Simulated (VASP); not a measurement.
**TePdSe: single point with PBE**

The system is TePdSe, a slab with vacuum.

```
CELL_PARAMETERS angstrom
3.84299 0.00000 0.00000
-1.92149 3.32813 0.00000
0.00000 0.00000 30.36841
ATOMIC_POSITIONS crystal
Pd 0.00000 0.00000 0.29783
Se 0.33333 0.66667 0.34027
Te 0.66667 0.33333 0.25098
```

```yaml
Program: VASP 6.6.1
Task: single point
Functional: PBE
Potentials_or_basis: VASP PAW PBE potentials, release 64 (Pd, Se, Te)
Cutoff: 400 eV
k_mesh: 6 × 6 × 1
Occupations: fermi-dirac, width 0.02 eV
Spin: non-collinear spin, zero start, spin-orbit coupling
Starting_moments: "[[0.0, 0.0, 0.0], [0.0, 0.0, 0.0], [0.0, 0.0, 0.0]] μB"
Dipole_correction: yes
Further_INCAR_settings: ALGO = Normal; EDIFF = 1e-06; NBANDS = 35; NELMDL = -8
```

```json
{"Largest force": "0.141 eV/Å", "Net moment": "0.00 μB per cell", "Valence electrons inside the program's atomic spheres": "Pd 9.55; Se 3.74; Te 3.35"}
```

Forces in eV/Å, atoms in the order of the input:
```
Pd   0.000  0.000  0.078
Se   0.000  0.000  0.063
Te   0.000  0.000 -0.141
```

Moments on the atoms (μB; x, y, z):
```
Pd  0.00 0.00 0.00
Se  0.00 0.00 0.00
Te  0.00 0.00 0.00
```

Wall time 8 min on 1 thread of Intel Xeon 8481C (shared host), peak memory 1 GiB.
